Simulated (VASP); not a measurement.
Wanted: the native input for a VASP 6.6.1 run.

| Property | Result |
| --- | --- |
| Task | relaxation of cell and atoms |
| Functional | PBE |
| Potentials or basis | VASP PAW PBE potentials, release 64 (Tc_pv) |
| Cutoff | 500 eV |
| k mesh | 17 × 17 × 17 |
| Occupations | fermi-dirac, width 0.1 eV |
| Spin | no spin polarisation |
| Dipole correction | no |
| Further INCAR settings | ALGO = Normal; EDIFF = 1e-07; IBRION = 2; EDIFFG = -0.02; NSW = 80; ISIF = 3 |

The structure of Tc lies in POSCAR:

```
Tc
1.0
    2.5332429097      0.0000000000      0.0000000000
    0.0000000000      2.5332429097      0.0000000000
    0.0000000000      0.0000000000      2.5332429097
Tc
1
Direct
    0.0000000000      0.0000000000      0.0000000000
```

This isn't the form of Tc at room conditions, which is hcp.

One way to write it, as run:

INCAR

```
  PREC = Accurate
  ENCUT = 500
  EDIFF = 1E-7
  ISMEAR = -1
  SIGMA = 0.1
  LREAL = F
  LASPH = T
  NELM = 120
  ALGO = Normal
  ISIF = 3
  LWAVE = F
  LCHARG = F
  GGA = PE
  IBRION = 2
  NSW = 80
  EDIFFG = -0.02
  GGA_COMPAT = F
  NELMIN = 4
```

KPOINTS

```
regular mesh
0
Gamma
  17 17 17
```

Potentials or basis: VASP PAW PBE potentials, release 64 (Tc_pv).

The run is started by

```bash
$ cat potpaw_PBE.64/Tc_pv/POTCAR > POTCAR
$ mpirun -np 1 vasp_std > vasp.out
```

It gave:

```
Relaxed volume                        : 16.21 Å³/atom
Relaxed cell                          : a = 2.531 Å, b = 2.531 Å, c = 2.531 Å, α = 90.00°, β = 90.00°, γ = 90.00°
Space group after relaxing (to 0.1 Å) : Pm-3m (No. 221)
Energy gained by relaxing             : 0.1 meV/atom
Ionic steps                           : 3
Pressure after relaxing               : 0.0 GPa
Band gap on the k mesh                : zero (an odd number of electrons rules out a gap without spin polarisation)
```

It took 27 s on 1 thread of Intel Xeon 8481C, on a shared host, peak memory 0.14 GiB.
